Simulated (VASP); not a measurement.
A run of VASP 6.6.1:

The input INCAR:

```
PREC = Accurate
ENCUT = 520
EDIFF = 1E-7
ISMEAR = 0
SIGMA = 0.15
LREAL = False
LASPH = True
NELM = 100
ALGO = Normal
ISIF = 2
LWAVE = False
LCHARG = False
GGA = PS
NBANDS = 12
```

The input KPOINTS:

```
Automatic mesh
0
Gamma
  14 14 14
```

The input POSCAR:

```
SbAs
1.0
    1.8340194341      1.0588716139      3.3604877357
   -2.1327255028      1.2313396388      3.4824410461
    0.0000086565     -2.4626642842      3.4824410460
Sb As
1 1
Direct
    0.5000000000      0.5000000000      0.5000000000
    0.0000000000      0.0000000000      0.0000000000
```

Potentials or basis: VASP PAW PBE potentials, release 64 (Sb, As).

Command:

```bash
$ cat potpaw_PBE.64/Sb/POTCAR potpaw_PBE.64/As/POTCAR > POTCAR
$ mpirun -np 1 vasp_std > vasp.out
```

Hardware: 1 thread of AMD EPYC 9R45 96-Core Processor (Zen 5), on a shared host.

Task: How long does it take, and how much memory?

Result: It took 2.6 min on 1 thread of AMD EPYC 9R45 96-Core Processor (Zen 5), with other jobs on the host, peak memory 0.55 GiB. Counts: scf iterations 13, k points 744.
